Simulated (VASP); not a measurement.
# HfN in VASP: single point with PBE+D3(BJ)

Aim: the single point of HfN with PBE+D3(BJ).

Program: VASP 6.6.1. These are calculated values, not measurements. Logs are shortened: lines on timing, memory, paths and dates and some standing lists are left out, and cuts for length are marked.

### 1 The cell of the first run

The cell holds a slab with vacuum, 12 atoms: a = 3.194 Å, b = 3.194 Å, c = 25.292 Å, α = 90.00°, β = 90.00°, γ = 90.00°.

### 2 Single point, PBE+D3(BJ)

INCAR

```
ALGO     = Normal         # electronic algorithm
DIPOL    = 0.5 0.5 0.500
EDIFF    = 1E-6           # SCF threshold, eV
ENCUT    = 520            # plane-wave cutoff, eV
GGA      = PE             # functional
GGA_COMPAT= F            
IDIPOL   = 3            
ISIF     = 2              # what is computed and relaxed
ISMEAR   = 1              # smearing method
IVDW     = 12             # dispersion correction
LASPH    = T              # aspherical terms in the spheres
LCHARG   = F              # write CHGCAR
LDIPOL   = T            
LREAL    = F              # projectors in reciprocal space
LWAVE    = F              # write WAVECAR
NBANDS   = 57             # bands
NELM     = 120            # most SCF steps
NELMDL   = -8           
PREC     = Accurate       # precision mode
SIGMA    = 0.1            # smearing width, eV
```

KPOINTS

```
k-points
0
Gamma
  12 12 1
```

POSCAR

```
HfN
1.0
    3.1939818666      0.0000000000      0.0000000000
    0.0000000000      3.1939818666      0.0000000000
    0.0000000000      0.0000000000     25.2924312387
Hf N
6 6
Direct
    0.0000000000      0.0000000000      0.2811873614
    0.5000000000      0.5000000000      0.3670644140
    0.0000000000      0.0000000000      0.4534085828
    0.5000000000      0.5000000000      0.5465914171
    0.0000000000      0.0000000000      0.6329355856
    0.5000000000      0.5000000000      0.7188126390
    0.5000000000      0.5000000000      0.2730249019
    0.0000000000      0.0000000000      0.3649735318
    0.5000000000      0.5000000000      0.4574620393
    0.0000000000      0.0000000000      0.5425379603
    0.5000000000      0.5000000000      0.6350264684
    0.0000000000      0.0000000000      0.7269750983
```

Potentials or basis: VASP PAW PBE potentials, release 64 (Hf_pv, N).

On the command line:

```console
cat potpaw_PBE.64/Hf_pv/POTCAR potpaw_PBE.64/N/POTCAR > POTCAR
mpirun -np 1 vasp_std > vasp.out
```

OUTCAR:

```text
EDIFF = 1E-6
   ENCUT = 520
   GGA = PE
   ISIF = 2
   ISMEAR = 1
   IVDW = 12
   LASPH = T
   LREAL = F
   NELM = 120
   NELMDL = -8
   PREC = Accurate
 IVDW          = 12

 ion  position               nearest neighbor table
   1  0.000  0.000  0.281-   8 2.12   7 2.27   7 2.27   7 2.27   7 2.27   2 3.13   2 3.13   2 3.13
                             2 3.13
   2  0.500  0.500  0.367-   8 2.26   8 2.26   8 2.26   8 2.26   9 2.29   7 2.38   1 3.13   1 3.13
                             1 3.13   1 3.13   3 3.14   3 3.14   3 3.14   3 3.14
   3  0.000  0.000  0.453-   8 2.24  10 2.25   9 2.26   9 2.26   9 2.26   9 2.26   2 3.14   2 3.14
                             2 3.14   2 3.14   4 3.26   4 3.26   4 3.26   4 3.26
   4  0.500  0.500  0.547-  11 2.24   9 2.25  10 2.26  10 2.26  10 2.26  10 2.26   5 3.14   5 3.14
                             5 3.14   5 3.14   3 3.26   3 3.26   3 3.26   3 3.26
   5  0.000  0.000  0.633-  11 2.26  11 2.26  11 2.26  11 2.26  10 2.29  12 2.38   6 3.13   6 3.13
                             6 3.13   6 3.13   4 3.14   4 3.14   4 3.14   4 3.14
   6  0.500  0.500  0.719-  11 2.12  12 2.27  12 2.27  12 2.27  12 2.27   5 3.13   5 3.13   5 3.13
                             5 3.13
   7  0.500  0.500  0.273-   1 2.27   1 2.27   1 2.27   1 2.27   2 2.38
   8  0.000  0.000  0.365-   1 2.12   3 2.24   2 2.26   2 2.26   2 2.26   2 2.26
   9  0.500  0.500  0.457-   4 2.25   3 2.26   3 2.26   3 2.26   3 2.26   2 2.29
  10  0.000  0.000  0.543-   3 2.25   4 2.26   4 2.26   4 2.26   4 2.26   5 2.29
  11  0.500  0.500  0.635-   6 2.12   4 2.24   5 2.26   5 2.26   5 2.26   5 2.26
  12  0.000  0.000  0.727-   6 2.27   6 2.27   6 2.27   6 2.27   5 2.38

  LATTYP: Found a simple tetragonal cell.
 ALAT       =     3.1939818666
 C/A-ratio  =     7.9187773428

  Lattice vectors:

 A1 = (   3.1939818666,   0.0000000000,   0.0000000000)
 A2 = (   0.0000000000,   3.1939818666,   0.0000000000)
 A3 = (   0.0000000000,   0.0000000000,  25.2924312387)

Analysis of symmetry for initial positions (statically):
=====================================================================
 Subroutine PRICEL returns:
 Original cell was already a primitive cell.

 Routine SETGRP: Setting up the symmetry group for a
 simple tetragonal supercell.

 Subroutine GETGRP returns: Found 16 space group operations
 (whereof  8 operations were pure point group operations)
 out of a pool of 16 trial point group operations.

The static configuration has the point symmetry C_4v.
 The point group associated with its full space group is D_4h.

Analysis of symmetry for dynamics (positions and initial velocities):
=====================================================================
 Subroutine PRICEL returns:
 Original cell was already a primitive cell.

 Routine SETGRP: Setting up the symmetry group for a
 simple tetragonal supercell.

 Subroutine GETGRP returns: Found 16 space group operations
 (whereof  8 operations were pure point group operations)
 out of a pool of 16 trial point group operations.

The dynamic configuration has the point symmetry C_4v.
 The point group associated with its full space group is D_4h.

 Subroutine INISYM returns: Found 16 space group operations
 (whereof  8 operations are pure point group operations),
 and found     1 'primitive' translations

----------------------------------------------------------------------------------------

                                     Primitive cell

  volume of cell :     258.0212

  direct lattice vectors                    reciprocal lattice vectors
     3.193981867  0.000000000  0.000000000     0.313088816  0.000000000  0.000000000
     0.000000000  3.193981867  0.000000000     0.000000000  0.313088816  0.000000000
     0.000000000  0.000000000 25.292431239     0.000000000  0.000000000  0.039537520

  length of vectors
     3.193981867  3.193981867 25.292431239     0.313088816  0.313088816  0.039537520

  position of ions in fractional coordinates (direct lattice)
     0.000000000  0.000000000  0.281187361
     0.500000000  0.500000000  0.367064414
     0.000000000  0.000000000  0.453408583
     0.500000000  0.500000000  0.546591417
     0.000000000  0.000000000  0.632935586
     0.500000000  0.500000000  0.718812639
     0.500000000  0.500000000  0.273024902
     0.000000000  0.000000000  0.364973532
     0.500000000  0.500000000  0.457462039
     0.000000000  0.000000000  0.542537960
     0.500000000  0.500000000  0.635026468
[... 40 lines left out ...]

 Found     28 irreducible k-points:

 Following reciprocal coordinates:
            Coordinates               Weight
  0.000000  0.000000  0.000000      1.000000
  0.083333  0.000000  0.000000      4.000000
  0.166667  0.000000  0.000000      4.000000
  0.250000  0.000000  0.000000      4.000000
  0.333333  0.000000  0.000000      4.000000
  0.416667  0.000000  0.000000      4.000000
[... 16 lines left out ...]
  0.333333  0.333333  0.000000      4.000000
  0.416667  0.333333  0.000000      8.000000
 [... further k-points ...]
   k-points           NKPTS =     28   k-points in BZ     NKDIM =     28   number of bands    NBANDS=     57
   number of dos      NEDOS =    301   number of ions     NIONS =     12
   total plane-waves  NPLWV = 110592
   dimension x,y,z NGX =    24 NGY =   24 NGZ =  192
   dimension x,y,z NGXF=    48 NGYF=   48 NGZF=  384
   ions per type =               6   6
   NGX,Y,Z   is equivalent  to a cutoff of  12.49, 12.49, 12.62 a.u.
   NGXF,Y,Z  is equivalent  to a cutoff of  24.98, 24.98, 25.24 a.u.
 SYSTEM =  unknown system
   PREC   = accura    normal or accurate (medium, high low for compatibility)
   ISTART =      0    job   : 0-new  1-cont  2-samecut
   ICHARG =      2    charge: 1-file 2-atom 10-const
   ISPIN  =      1    spin polarized calculation?
   LNONCOLLINEAR =      F non collinear calculations
   LSORBIT =      F    spin-orbit coupling
   LASPH  =      T    aspherical Exc in radial PAW
   ENCUT  =  520.0 eV  38.22 Ry    6.18 a.u.   5.94  5.94 47.03*2*pi/ulx,y,z
   NELM   =    120;   NELMIN=  2; NELMDL= -8     # of ELM steps
   EDIFF  = 0.1E-05   stopping-criterion for ELM
   LREAL  =      F    real-space projection
   EDIFFG = 0.1E-04   stopping-criterion for IOM
   NSW    =      0    number of steps for IOM
   IBRION =     -1    ionic relax: 0-MD 1-quasi-New 2-CG
   NFREE  =      0    steps in history (QN), initial steepest desc. (CG)
   ISIF   =      2    stress and relaxation
   ISYM   =      2    0-nonsym 1-usesym 2-fastsym
   POTIM  = 0.5000    time-step for ionic-motion
   TEBEG  =    0.0;   TEEND  =   0.0 temperature during run
   PSTRESS=    0.0 pullay stress
   NELECT =      90.0000    total number of electrons
   NUPDOWN=      -1.0000    fix difference up-down
   EMIN   =  10.00;   EMAX   =-10.00  energy-range for DOS
   EFERMI =   0.00;   METHOD = LEGACY
   ISMEAR =     1;   SIGMA  =   0.10  broadening in eV -4-tet -1-fermi 0-gaus
   EFERMI_NEDOS =   21; number of points for ismear=-14 and -15
   IALGO  =     38    algorithm
   IMIX   =      4    mixing-type and parameters
     AMIX     =   0.40;   BMIX     =  1.00
     AMIX_MAG =   1.60;   BMIX_MAG =  1.00
  volume/ion in A,a.u.               =      21.50       145.10
  Fermi-wavevector in a.u.,A,eV,Ry     =   1.152402  2.177723 18.068937  1.328029
  Thomas-Fermi vector in A             =   2.289053
   LORBIT       =      0    0 simple, 1 ext, 2 COOP (PROOUT), +10 PAW based schemes
   GGA     = PE    functional components
   LHFCALC =     F    Hartree Fock is set to
   AEXX    =    0.0000 exact exchange contribution
   IVDW    =    12    specifies the selected vdW correction
   LEPSILON=     F    determine dielectric tensor
   LRPA    =     F    only Hartree local field effects (RPA)
 non-spin polarized calculation
 Methfessel and Paxton  Order N= 1 SIGMA  =   0.10
  energy-cutoff  :      520.00
  volume of cell :      258.02
 maximum number of plane-waves:      7016
 NGX is ok and might be reduce to    24
   NGX = 11   NGY = 11   NGZ = 95

 dipolmoment           0.000000      0.000000     -0.000000 electrons x Angstroem

 number of electron      89.9999973 magnetization

 dipolmoment           0.000000      0.000000      0.000000 electrons x Angstroem

 Free energy of the ion-electron system (eV)
  ---------------------------------------------------
  ext. energy  EPLUGINS =         0.00000000
  ---------------------------------------------------
  free energy    TOTEN  =      -128.72188947 eV

  energy without entropy =     -128.72523126  energy(sigma->0) =     -128.72300340

 E-fermi :   3.4826     XC(G=0):  -7.5461

 val. band max:        3.4176944464   @ k =   0.0833   0.0000   0.0000
 cond. band min:       3.5095474908   @ k =   0.3333   0.0833   0.0000
 fundamental gap:      0.0918530444
 Fermi energy:         3.4826202139

 k-point     1 :       0.0000    0.0000    0.0000
  band No.  band energies     occupation
      1     -28.5305      2.00000
      2     -28.5074      2.00000
      3     -28.4073      2.00000
      4     -28.1635      2.00000
      5     -28.0219      2.00000
      6     -28.0219      2.00000
[... 1429 lines left out ...]
     56       7.6641      0.00000
     57       7.8697      0.00000

 [... further k-points ...]

------------------------ aborting loop because EDIFF is reached ----------------------------------------

 vacuum level on the upper side and lower side of the slab       (xc-potential included)        -0.208        -0.208

 Edisp (eV)   -3.81447

 E8    (eV) :    -1.8221

  FORCE on cell =-STRESS in cart. coord.  units (eV):
  Direction    XX          YY          ZZ          XY          YZ          ZX
  --------------------------------------------------------------------------------------
  -------------------------------------------------------------------------------------
  Total      -6.67255    -6.67255    -1.78094     0.00000    -0.00000     0.00000
  in kB     -41.43306   -41.43306   -11.05869     0.00000    -0.00000     0.00000
  external pressure =      -31.31 kB  Pullay stress =        0.00 kB

 VOLUME and BASIS-vectors are now :
 -----------------------------------------------------------------------------
  energy-cutoff  :      520.00
  volume of cell :      258.02
      direct lattice vectors                 reciprocal lattice vectors
     3.193981867  0.000000000  0.000000000     0.313088816  0.000000000  0.000000000
     0.000000000  3.193981867  0.000000000     0.000000000  0.313088816  0.000000000
     0.000000000  0.000000000 25.292431239     0.000000000  0.000000000  0.039537520

 POSITION                                       TOTAL-FORCE (eV/Angst)
 -----------------------------------------------------------------------------------
      0.00000      0.00000      7.11191        -0.000000      0.000000      0.071956
      1.59699      1.59699      9.28395        -0.000000     -0.000000     -0.008734
      0.00000      0.00000     11.46781        -0.000000     -0.000000      0.013334
      1.59699      1.59699     13.82463        -0.000000     -0.000000     -0.013334
      0.00000      0.00000     16.00848        -0.000000      0.000000      0.008734
      1.59699      1.59699     18.18052         0.000000     -0.000000     -0.071956
      1.59699      1.59699      6.90546         0.000000     -0.000000      0.072703
      0.00000      0.00000      9.23107        -0.000000      0.000000      0.005179
      1.59699      1.59699     11.57033         0.000000     -0.000000     -0.003749
      0.00000      0.00000     13.72210        -0.000000     -0.000000      0.003749
      1.59699      1.59699     16.06136        -0.000000     -0.000000     -0.005179
      0.00000      0.00000     18.38697        -0.000000      0.000000     -0.072703
 -----------------------------------------------------------------------------------
    total drift:                                0.000000     -0.000000      0.000071

  FREE ENERGIE OF THE ION-ELECTRON SYSTEM (eV)
  ---------------------------------------------------
  free  energy   TOTEN  =      -132.5363561930 eV

  energy  without entropy=     -132.5396979872  energy(sigma->0) =     -132.53747012

 vacuum level on the upper side and lower side of the slab         5.511         5.511
```

It took 18 min on 1 thread of Oxide Virtual Turin-like, shared host; peak memory 0.48 GiB.

What came out:

```yaml
Free_energy: -132.5364 eV
Largest_force: 0.073 eV/Å
Band_gap_on_the_k_mesh: zero (bands 45 and 46 overlap by 3.79 eV)
Dispersion_energy_per_atom: -0.318 eV
```

Forces on the atoms (eV/Å):
```
Hf   0.000  0.000  0.072
Hf   0.000  0.000 -0.009
Hf   0.000  0.000  0.013
Hf   0.000  0.000 -0.013
Hf   0.000  0.000  0.009
Hf   0.000  0.000 -0.072
N    0.000  0.000  0.073
N    0.000  0.000  0.005
N    0.000  0.000 -0.004
N    0.000  0.000  0.004
N    0.000  0.000 -0.005
N    0.000  0.000 -0.073
```

Caveat: spin-orbit coupling is left out, which moves the levels of the heavy elements.

The gap in the log of VASP goes by the Fermi energy; the results here count the filled bands.